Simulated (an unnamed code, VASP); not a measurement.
SnSeO in VASP and in the unnamed code

File INCAR:

```
PREC     = Accurate       # precision mode
ENCUT    = 520            # plane-wave cutoff, eV
EDIFF    = 1E-6           # SCF threshold, eV
ISMEAR   = -1             # smearing method
SIGMA    = 0.02           # smearing width, eV
LREAL    = False          # projectors in reciprocal space
LASPH    = True           # aspherical terms in the spheres
NELM     = 100            # most SCF steps
ALGO     = Normal         # electronic algorithm
ISIF     = 2              # what is computed and relaxed
LWAVE    = False          # write WAVECAR
LCHARG   = False          # write CHGCAR
LDIPOL   = True         
IDIPOL   = 3            
DIPOL    = 0.5 0.5 0.303
GGA      = PE             # functional
NBANDS   = 20             # bands
```

KPOINTS

```
Automatic mesh
0
Gamma
  12 12 1
```

Contents of POSCAR:

```
SnSeO
1.0
    3.4132070296      0.0000000000      0.0000000000
   -1.7066035148      2.9559239960      0.0000000000
    0.0000000000      0.0000000000     29.7091691608
Sn O Se
1 1 1
Direct
    0.3333333333      0.6666666667      0.3123265654
    0.6666666667      0.3333333333      0.3466445680
    0.6666666667      0.3333333333      0.2498392023
```

Input for the unnamed code:

```yaml
crystal:
  lattice:
    - [3.4132070296, 0.0, 0.0]
    - [-1.7066035148, 2.955923996, 0.0]
    - [0.0, 0.0, 29.7091691608]
  atoms:
    - { symbol: Sn, position: [0.3333333333, 0.6666666667, 0.3123265654] }
    - { symbol: O, position: [0.6666666667, 0.3333333333, 0.346644568] }
    - { symbol: Se, position: [0.6666666667, 0.3333333333, 0.2498392023] }
  periodic: [true, true, false]
kpoints:
  mp_grid: { grid: [12, 12, 1] }
  band_path:
    path:
      - [0.0, 0.0, 0.0]
      - [0.5, 0.0, 0.0]
      - [0.3333333333, 0.3333333333, 0.0]
      - [0.0833333333, 0.0833333333, 0.0]
    npoints: 1
hamiltonian:
  xc: pbe
scf:
  occupations: { method: fermi_dirac, width: 0.02 }
  n_extra_bands: 4
output:
  forces: true
  stress: true
  eigenvalues: true
```

Alike in both runs: task single point; functional PBE; k mesh 12 × 12 × 1; occupations fermi-dirac, width 0.02 eV; no spin polarisation.

|  | VASP | unnamed code |
| --- | --- | --- |
| version | VASP 6.6.1 | unnamed code |
| potentials or method | VASP PAW PBE potentials, release 64 (Sn_d, O, Se) | plane waves, PAW |
| plane-wave cutoff (eV) | 520 | 420 |
| valence electrons in the cell | 26 | 36 |

```tsv
	VASP	unnamed code	unnamed code less VASP
rms of the force components (eV/Å)	0.251	0.242	-0.0095
```

Atom by atom the forces differ by 0.015 eV/Å (rms over components). VASP's potentials hold 26 valence electrons a cell and the unnamed code's 36, so a difference there can come from the potentials and not from the codes.

Run times:

|  | VASP | unnamed code |
| --- | --- | --- |
| wall time | not given | 5.8 s |
| run on | 1 core | 2 threads |
| processor | Intel Xeon 6975P-C (Granite Rapids) | Intel Xeon Platinum 8488C (Sapphire Rapids) |
| launch command | `mpirun -np 1 vasp_std > vasp.out` | `dft run input.yaml --threads 2 --pin off --max-ram 2764MiB --backend cpu --events-out ev --progress --plain --runs-dir out` |

Each time is that of a single run on a shared host, so it is rough. A time includes anything else that the run computed. The unnamed code was a development build. These times show the scale of the cost.
